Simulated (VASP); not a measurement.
# Dy3O2 (Pm-3m) in VASP: further runs

The runs below take Dy3O2 through single point, with PBE.

Program: VASP 6.6.1. These are calculated values, not measurements. Logs are shortened: lines on timing, memory, paths and dates and some standing lists are left out, and cuts for length are marked.

### Step 1. The cell of the first run

Symmetry: Pm-3m, No. 221, cubic system. The conventional cell has a = 4.620 Å, b = 4.620 Å, c = 4.620 Å, α = 90.00°, β = 90.00°, γ = 90.00°. Within 3.1 Å of Dy (site symmetry 4/mmm) lie 2 O at 2.31 Å. Within 3.1 Å of O (site symmetry m-3m) lie 6 Dy at 2.31 Å. Within 4.3 Å of O (site symmetry m-3m) lie 12 Dy at 3.27 Å and 8 O at 4.00 Å.

The cell was generated, and may not be a known phase.

### Step 2. Single point, PBE

File INCAR:

```
ALGO = All
EDIFF = 1E-6
ENCUT = 800
GGA = PE
GGA_COMPAT = F
ISEARCH = 1
ISIF = 2
ISMEAR = 0
KPAR = 4
LASPH = T
LCHARG = F
LMAXMIX = 6
LREAL = F
LWAVE = F
NBANDS = 44
NELM = 300
PREC = Accurate
SIGMA = 0.1
```

File KPOINTS:

```
k-points
0
Gamma
  8 8 8
```

File POSCAR:

```
Dy3O2
1.0
    4.6203366321      0.0000000000      0.0000000000
    0.0000000000      4.6203366321      0.0000000000
    0.0000000000      0.0000000000      4.6203366321
Dy O
3 2
Direct
    0.0000000000      0.5000000000      0.5000000000
    0.5000000000      0.0000000000      0.5000000000
    0.5000000000      0.5000000000      0.0000000000
    0.5000000000      0.5000000000      0.5000000000
    0.0000000000      0.0000000000      0.0000000000
```

Potentials or basis: VASP PAW PBE potentials, release 64 (Dy, O).

Run with:

```
> cat potpaw_PBE.64/Dy/POTCAR potpaw_PBE.64/O/POTCAR > POTCAR
> mpirun -np 4 vasp_std > vasp.out
```

OUTCAR:

```text
EDIFF = 1E-6
   ENCUT = 800
   GGA = PE
   ISIF = 2
   ISMEAR = 0
   LASPH = T
   LREAL = F
   NELM = 300
   PREC = Accurate

 ion  position               nearest neighbor table
   1  0.000  0.500  0.500-   4 2.31   4 2.31   2 3.27   3 3.27   2 3.27   2 3.27   3 3.27   3 3.27
                             3 3.27   2 3.27
   2  0.500  0.000  0.500-   4 2.31   4 2.31   1 3.27   3 3.27   1 3.27   3 3.27   3 3.27   3 3.27
                             1 3.27   1 3.27
   3  0.500  0.500  0.000-   4 2.31   4 2.31   1 3.27   1 3.27   2 3.27   2 3.27   2 3.27   2 3.27
                             1 3.27   1 3.27
   4  0.500  0.500  0.500-   1 2.31   2 2.31   3 2.31   3 2.31   2 2.31   1 2.31
   5  0.000  0.000  0.000-

  LATTYP: Found a simple cubic cell.
 ALAT       =     4.6203366321

  Lattice vectors:

 A1 = (   4.6203366321,   0.0000000000,   0.0000000000)
 A2 = (   0.0000000000,   4.6203366321,   0.0000000000)
 A3 = (   0.0000000000,   0.0000000000,   4.6203366321)

Analysis of symmetry for initial positions (statically):
=====================================================================
 Subroutine PRICEL returns:
 Original cell was already a primitive cell.

 Routine SETGRP: Setting up the symmetry group for a
 simple cubic supercell.

 Subroutine GETGRP returns: Found 48 space group operations
 (whereof 48 operations were pure point group operations)
 out of a pool of 48 trial point group operations.

The static configuration has the point symmetry O_h .

Analysis of symmetry for dynamics (positions and initial velocities):
=====================================================================
 Subroutine PRICEL returns:
 Original cell was already a primitive cell.

 Routine SETGRP: Setting up the symmetry group for a
 simple cubic supercell.

 Subroutine GETGRP returns: Found 48 space group operations
 (whereof 48 operations were pure point group operations)
 out of a pool of 48 trial point group operations.

The dynamic configuration has the point symmetry O_h .

 Subroutine INISYM returns: Found 48 space group operations
 (whereof 48 operations are pure point group operations),
 and found     1 'primitive' translations

----------------------------------------------------------------------------------------

                                     Primitive cell

[... 95 lines left out ...]
   NELM   =    300;   NELMIN=  2; NELMDL= -5     # of ELM steps
   EDIFF  = 0.1E-05   stopping-criterion for ELM
   LREAL  =      F    real-space projection
   EDIFFG = 0.1E-04   stopping-criterion for IOM
   NSW    =      0    number of steps for IOM
   IBRION =     -1    ionic relax: 0-MD 1-quasi-New 2-CG
   NFREE  =      0    steps in history (QN), initial steepest desc. (CG)
   ISIF   =      2    stress and relaxation
   ISYM   =      2    0-nonsym 1-usesym 2-fastsym
   POTIM  = 0.5000    time-step for ionic-motion
   TEBEG  =    0.0;   TEEND  =   0.0 temperature during run
   PSTRESS=    0.0 pullay stress
   NELECT =      72.0000    total number of electrons
   NUPDOWN=      -1.0000    fix difference up-down
   EMIN   =  10.00;   EMAX   =-10.00  energy-range for DOS
   EFERMI =   0.00;   METHOD = LEGACY
   ISMEAR =     0;   SIGMA  =   0.10  broadening in eV -4-tet -1-fermi 0-gaus
   EFERMI_NEDOS =   21; number of points for ismear=-14 and -15
   IALGO  =     58    algorithm
   IMIX   =      4    mixing-type and parameters
     AMIX     =   0.40;   BMIX     =  1.00
     AMIX_MAG =   1.60;   BMIX_MAG =  1.00
  volume/ion in A,a.u.               =      19.73       133.12
  Fermi-wavevector in a.u.,A,eV,Ry     =   1.474049  2.785549 29.563034  2.172822
  Thomas-Fermi vector in A             =   2.588868
   LORBIT       =      0    0 simple, 1 ext, 2 COOP (PROOUT), +10 PAW based schemes
   GGA     = PE    functional components
   LHFCALC =     F    Hartree Fock is set to
   AEXX    =    0.0000 exact exchange contribution
   IVDW    =     0    specifies the selected vdW correction
   LEPSILON=     F    determine dielectric tensor
   LRPA    =     F    only Hartree local field effects (RPA)
 non-spin polarized calculation
 Gauss-broadening in eV      SIGMA  =   0.10
  energy-cutoff  :      800.00
  volume of cell :       98.63
 maximum number of plane-waves:      5112
 NGX is ok and might be reduce to    48

 number of electron      72.0000013 magnetization

 Free energy of the ion-electron system (eV)
  ---------------------------------------------------
  ext. energy  EPLUGINS =         0.00000000
  ---------------------------------------------------
  free energy    TOTEN  =       -28.65466384 eV

  energy without entropy =      -28.18268508  energy(sigma->0) =      -28.41867446

 E-fermi :   3.6466     XC(G=0): -10.6480

 val. band max:        3.6469075840   @ k =   0.5000   0.1250   0.0000
 cond. band min:       3.6480437979   @ k =   0.5000   0.3750   0.2500
 fundamental gap:      0.0011362139
 Fermi energy:         3.6465796967

 k-point     1 :       0.0000    0.0000    0.0000
  band No.  band energies     occupation
      1     -41.6958      2.00000
      2     -41.4985      2.00000
      3     -41.4985      2.00000
      4     -18.6796      2.00000
      5     -18.6796      2.00000
      6     -18.6796      2.00000
[... 1117 lines left out ...]
     43       4.8913      0.00000
     44       5.2677      0.00000

 [... further k-points ...]

------------------------ aborting loop because EDIFF is reached ----------------------------------------

  FORCE on cell =-STRESS in cart. coord.  units (eV):
  Direction    XX          YY          ZZ          XY          YZ          ZX
  --------------------------------------------------------------------------------------
  -------------------------------------------------------------------------------------
  Total       -1.0037728     -1.0037728     -1.0037728      0.0000000      0.0000000      0.0000000
  in kB      -16.3051638    -16.3051638    -16.3051638      0.0000000      0.0000000      0.0000000
  external PRESSURE =     -16.3051638 kB  Pullay stress =       0.0000000 kB

 VOLUME and BASIS-vectors are now :
 -----------------------------------------------------------------------------
  energy-cutoff  :      800.00
  volume of cell :       98.63
      direct lattice vectors                 reciprocal lattice vectors
     4.620336632  0.000000000  0.000000000     0.216434446  0.000000000  0.000000000
     0.000000000  4.620336632  0.000000000     0.000000000  0.216434446  0.000000000
     0.000000000  0.000000000  4.620336632     0.000000000  0.000000000  0.216434446

 POSITION                                       TOTAL-FORCE (eV/Angst)
 -----------------------------------------------------------------------------------
      0.00000      2.31017      2.31017         0.000000      0.000000      0.000000
      2.31017      0.00000      2.31017         0.000000      0.000000      0.000000
      2.31017      2.31017      0.00000         0.000000      0.000000      0.000000
      2.31017      2.31017      2.31017         0.000000      0.000000      0.000000
      0.00000      0.00000      0.00000         0.000000      0.000000      0.000000
 -----------------------------------------------------------------------------------
    total drift:                                0.000000      0.000000     -0.000000

  FREE ENERGIE OF THE ION-ELECTRON SYSTEM (eV)
  ---------------------------------------------------
  free  energy   TOTEN  =       -28.6546638361 eV

  energy  without entropy=      -28.1826767045  energy(sigma->0) =      -28.41867027
```

stdout:

```text
POSCAR found type information on POSCAR DyO
 POSCAR found :  2 types and       5 ions
 scaLAPACK will be used
 LDA part: xc-table for (Slater+PW92), standard interpolation
 POSCAR, INCAR and KPOINTS ok, starting setup
[... 97 lines left out ...]
 gam= 0.914 trial= 0.274  step=  0.2752 mean=  0.2737
 gam= 0.916 g(H,U,f)=  0.199E-01 0.985E-02 0.432E-02 ort(H,U,f) = 0.869E-02-0.525E-02-0.320E-02
 gam= 0.916 trial= 0.274  step=  0.3893 mean=  0.2738
 gam= 0.968 g(H,U,f)=  0.217E-01 0.853E-02 0.278E-02 ort(H,U,f) = 0.300E-02-0.170E-02-0.951E-03
 gam= 0.968 trial= 0.285  step=  0.3373 mean=  0.2854
 gam= 1.102 g(H,U,f)=  0.255E-01 0.809E-02 0.279E-02 ort(H,U,f) = 0.619E-02-0.415E-02-0.174E-02
 gam= 1.102 trial= 0.291  step=  0.2322 mean=  0.2906
 gam= 0.678 g(H,U,f)=  0.198E-01
```

It took 10 min on 4 MPI ranks of AMD EPYC 7R13 (Zen 3), shared host; peak memory 0.72 GiB.

What came out:

```yaml
Free_energy: -28.6547 eV
Pressure: -1.6 GPa
Band_gap_on_the_k_mesh: zero (bands 36 and 37 overlap by 0.03 eV)
```

Caveat: spin-orbit coupling is left out, which moves the levels of the heavy elements; the run has no spin polarisation; semilocal functionals describe open f shells poorly, which spoils levels, moments and volumes.

### Step 3. Single point, PBE

This run uses another cell than the first one, of 19.46 Å³/atom.

File INCAR:

```
SYSTEM = Dy3O2
PREC = Accurate
ENCUT = 800
EDIFF = 1E-6
ISMEAR = 0
SIGMA = 0.1
LREAL = .FALSE.
LASPH = .TRUE.
NELM = 300
ALGO = All
ISIF = 2
LWAVE = .FALSE.
LCHARG = .FALSE.
GGA = PE
NBANDS = 44
GGA_COMPAT = .FALSE.
LMAXMIX = 6
ISEARCH = 1
KPAR = 4
```

File KPOINTS:

```
regular mesh
0
G
  4 4 4
  0 0 0
```

POSCAR: that of step 2 with these lines changed.

```diff
@@ -2,5 +2,5 @@
 1.0
-    4.6203366321      0.0000000000      0.0000000000
-    0.0000000000      4.6203366321      0.0000000000
-    0.0000000000      0.0000000000      4.6203366321
+    4.5993291038      0.0000000000      0.0000000000
+    0.0000000000      4.5993291038      0.0000000000
+    0.0000000000      0.0000000000      4.5993291038
 Dy O
```

Potentials or basis: VASP PAW PBE potentials, release 64 (Dy, O).

Run with:

```
> cat potpaw_PBE.64/Dy/POTCAR potpaw_PBE.64/O/POTCAR > POTCAR
> mpirun -np 4 vasp_std > vasp.out
```

Run time: 5.2 min. Hardware: 4 MPI ranks of AMD EPYC 7R13 (Zen 3), shared host; peak memory 0.34 GiB.

The run converged. Its results:

```yaml
Free_energy: -28.6808 eV
Pressure: -0.5 GPa
Band_gap_on_the_k_mesh: zero (bands 36 and 37 overlap by 0.02 eV)
```

Levels at points of the mesh, in eV from the Fermi level:
```
           k point  band 32  band 33  band 34  band 35  band 36  band 37  band 38  band 39  band 40  band 41
(0.00, 0.00, 0.00)    -0.13    -0.13    -0.04    -0.04    -0.04     0.02     0.02     0.02     0.05     0.05
(0.50, 0.00, 0.00)    -0.12    -0.04    -0.04    -0.02    -0.02    -0.01    -0.01     0.05     0.11     0.11
(0.50, 0.50, 0.00)    -0.09    -0.09    -0.09    -0.01     0.00     0.01     0.01     0.03     0.03     0.08
(0.50, 0.50, 0.50)     0.01     0.01     0.01     0.01     0.01     0.01     0.03     0.08     0.08     0.08
```

Caveat: spin-orbit coupling is left out, which moves the levels of the heavy elements; the run has no spin polarisation; semilocal functionals describe open f shells poorly, which spoils levels, moments and volumes.

### Step 4. Single point, PBE

This run uses another cell than the first one, of 20.36 Å³/atom.

INCAR is that of step 3.

File KPOINTS:

```
Automatic mesh
0
G
  4 4 4
  0 0 0
```

POSCAR: that of step 3 with these lines changed.

```diff
@@ -2,5 +2,5 @@
 1.0
-    4.5993291038      0.0000000000      0.0000000000
-    0.0000000000      4.5993291038      0.0000000000
-    0.0000000000      0.0000000000      4.5993291038
+    4.6693861900      0.0000000000      0.0000000000
+    0.0000000000      4.6693861900      0.0000000000
+    0.0000000000      0.0000000000      4.6693861900
 Dy O
```

Potentials or basis: VASP PAW PBE potentials, release 64 (Dy, O).

Run with:

```
> cat potpaw_PBE.64/Dy/POTCAR potpaw_PBE.64/O/POTCAR > POTCAR
> mpirun -np 4 vasp_std > vasp.out
```

OUTCAR:

```text
SYSTEM = Dy3O2
   PREC = Accurate
   ENCUT = 800
   EDIFF = 1E-6
   ISMEAR = 0
   LREAL = .FALSE.
   LASPH = .TRUE.
   NELM = 300
   ISIF = 2
   GGA = PE

 ion  position               nearest neighbor table
   1  0.000  0.500  0.500-   4 2.33   4 2.33   2 3.30   3 3.30   2 3.30   2 3.30   3 3.30   3 3.30
                             3 3.30   2 3.30
   2  0.500  0.000  0.500-   4 2.33   4 2.33   1 3.30   3 3.30   1 3.30   3 3.30   3 3.30   3 3.30
                             1 3.30   1 3.30
   3  0.500  0.500  0.000-   4 2.33   4 2.33   1 3.30   1 3.30   2 3.30   2 3.30   2 3.30   2 3.30
                             1 3.30   1 3.30
   4  0.500  0.500  0.500-   1 2.33   2 2.33   3 2.33   3 2.33   2 2.33   1 2.33
   5  0.000  0.000  0.000-

  LATTYP: Found a simple cubic cell.
 ALAT       =     4.6693861900

  Lattice vectors:

 A1 = (   4.6693861900,   0.0000000000,   0.0000000000)
 A2 = (   0.0000000000,   4.6693861900,   0.0000000000)
 A3 = (   0.0000000000,   0.0000000000,   4.6693861900)

Analysis of symmetry for initial positions (statically):
=====================================================================
 Subroutine PRICEL returns:
 Original cell was already a primitive cell.

 Routine SETGRP: Setting up the symmetry group for a
 simple cubic supercell.

 Subroutine GETGRP returns: Found 48 space group operations
 (whereof 48 operations were pure point group operations)
 out of a pool of 48 trial point group operations.

The static configuration has the point symmetry O_h .

Analysis of symmetry for dynamics (positions and initial velocities):
=====================================================================
 Subroutine PRICEL returns:
 Original cell was already a primitive cell.

 Routine SETGRP: Setting up the symmetry group for a
 simple cubic supercell.
[... 112 lines left out ...]
   EFERMI_NEDOS =   21; number of points for ismear=-14 and -15
   IALGO  =     58    algorithm
   IMIX   =      4    mixing-type and parameters
     AMIX     =   0.40;   BMIX     =  1.00
     AMIX_MAG =   1.60;   BMIX_MAG =  1.00
  volume/ion in A,a.u.               =      20.36       137.41
  Fermi-wavevector in a.u.,A,eV,Ry     =   1.458565  2.756289 28.945206  2.127413
  Thomas-Fermi vector in A             =   2.575235
   LORBIT       =      0    0 simple, 1 ext, 2 COOP (PROOUT), +10 PAW based schemes
   GGA     = PE    functional components
   LHFCALC =     F    Hartree Fock is set to
   AEXX    =    0.0000 exact exchange contribution
   IVDW    =     0    specifies the selected vdW correction
   LEPSILON=     F    determine dielectric tensor
   LRPA    =     F    only Hartree local field effects (RPA)
 non-spin polarized calculation
 Gauss-broadening in eV      SIGMA  =   0.10
  energy-cutoff  :      800.00
  volume of cell :      101.81
 maximum number of plane-waves:      5248
 NGX is ok and might be reduce to    48

 number of electron      71.9999988 magnetization

 Free energy of the ion-electron system (eV)
  ---------------------------------------------------
  ext. energy  EPLUGINS =         0.00000000
  ---------------------------------------------------
  free energy    TOTEN  =       -28.63341822 eV

  energy without entropy =      -28.14235638  energy(sigma->0) =      -28.38788730

 E-fermi :   3.4538     XC(G=0): -10.4911

 val. band max:        3.4537138913   @ k =   0.2500   0.0000   0.0000
 cond. band min:       3.4565686600   @ k =   0.5000   0.5000   0.0000
 fundamental gap:      0.0028547687
 Fermi energy:         3.4537681744

 k-point     1 :       0.0000    0.0000    0.0000
  band No.  band energies     occupation
      1     -41.8950      2.00000
      2     -41.7219      2.00000
      3     -41.7219      2.00000
      4     -18.8216      2.00000
      5     -18.8216      2.00000
      6     -18.8216      2.00000
[... 459 lines left out ...]
     43       4.1665      0.00000
     44       4.1665      0.00000

------------------------ aborting loop because EDIFF is reached ----------------------------------------

  FORCE on cell =-STRESS in cart. coord.  units (eV):
  Direction    XX          YY          ZZ          XY          YZ          ZX
  --------------------------------------------------------------------------------------
  -------------------------------------------------------------------------------------
  Total       -1.8299485     -1.8299485     -1.8299485      0.0000000      0.0000000     -0.0000000
  in kB      -28.7985128    -28.7985128    -28.7985128      0.0000000      0.0000000     -0.0000000
  external PRESSURE =     -28.7985128 kB  Pullay stress =       0.0000000 kB

 VOLUME and BASIS-vectors are now :
 -----------------------------------------------------------------------------
  energy-cutoff  :      800.00
  volume of cell :      101.81
      direct lattice vectors                 reciprocal lattice vectors
     4.669386190  0.000000000  0.000000000     0.214160911  0.000000000  0.000000000
     0.000000000  4.669386190  0.000000000     0.000000000  0.214160911  0.000000000
     0.000000000  0.000000000  4.669386190     0.000000000  0.000000000  0.214160911

 POSITION                                       TOTAL-FORCE (eV/Angst)
 -----------------------------------------------------------------------------------
      0.00000      2.33469      2.33469         0.000000      0.000000      0.000000
      2.33469      0.00000      2.33469         0.000000      0.000000      0.000000
      2.33469      2.33469      0.00000         0.000000      0.000000      0.000000
      2.33469      2.33469      2.33469         0.000000      0.000000      0.000000
      0.00000      0.00000      0.00000         0.000000      0.000000      0.000000
 -----------------------------------------------------------------------------------
    total drift:                                0.000000      0.000000     -0.000000

  FREE ENERGIE OF THE ION-ELECTRON SYSTEM (eV)
  ---------------------------------------------------
  free  energy   TOTEN  =       -28.6334182215 eV

  energy  without entropy=      -28.1423698624  energy(sigma->0) =      -28.38789404
```

stdout:

```text
POSCAR found type information on POSCAR DyO
 POSCAR found :  2 types and       5 ions
 scaLAPACK will be used
 LDA part: xc-table for (Slater+PW92), standard interpolation
 POSCAR, INCAR and KPOINTS ok, starting setup
 FFT: planning ... GRIDC
[... 98 lines left out ...]
 gam= 0.485 trial= 0.294  step=  0.5249 mean=  0.2938
 gam= 1.195 g(H,U,f)=  0.929E-02 0.243E-03 0.907E-04 ort(H,U,f) =-0.228E-03 0.226E-03 0.118E-04
 gam= 1.195 trial= 0.317  step=  0.3828 mean=  0.3169
 gam= 1.210 g(H,U,f)=  0.108E-01 0.596E-03 0.258E-03 ort(H,U,f) =-0.648E-04 0.251E-04 0.168E-04
 gam= 1.210 trial= 0.323  step=  0.4473 mean=  0.3235
 gam= 1.105 g(H,U,f)=  0.651E-02 0.376E-02 0.260E-02 ort(H,U,f) = 0.260E-02-0.174E-02-0.793E-03
 gam= 1.105 trial= 0.336  step=  0.1662 mean=  0.3359
 gam= 0.574 g(H,U,f)=  0.569E-02 0.108E-02 0.611E-03 ort(H,U,f) = 0.273E-02-0.187E-
```

It took 7.5 min on 4 MPI ranks of Intel Xeon Platinum 8259CL at 2.50GHz (Skylake/Cascade Lake), shared host; peak memory 0.43 GiB.

Results:

```
Free energy            : -28.6334 eV
Pressure               : -2.9 GPa
Band gap on the k mesh : zero (bands 36 and 37 overlap by 0.02 eV)
```

Caveat: spin-orbit coupling is left out, which moves the levels of the heavy elements; the run has no spin polarisation; semilocal functionals describe open f shells poorly, which spoils levels, moments and volumes. With open d or f shells a metallic result of PBE can be an artefact of self-interaction; +U or a hybrid may open a gap.

### Step 5. The runs side by side

```tsv
cell	k mesh	gap on the mesh (eV)	pressure (GPa)
a = 4.620 Å, 5 atoms	8 × 8 × 8	none	-1.6
a = 4.599 Å, 5 atoms	4 × 4 × 4	none	-0.5
a = 4.669 Å, 5 atoms	4 × 4 × 4	none	-2.9
```

Alike in all rows: task single point; level PBE; potentials or basis VASP PAW PBE potentials, release 64 (Dy, O); no spin polarisation; cutoff (eV) 800; smearing gaussian 0.1 eV.

Caveats: spin-orbit coupling is left out, which moves the levels of the heavy elements; the run has no spin polarisation; semilocal functionals describe open f shells poorly, which spoils levels, moments and volumes.

Total energies depend on the potentials used, so only differences within one code and one set of settings carry meaning.
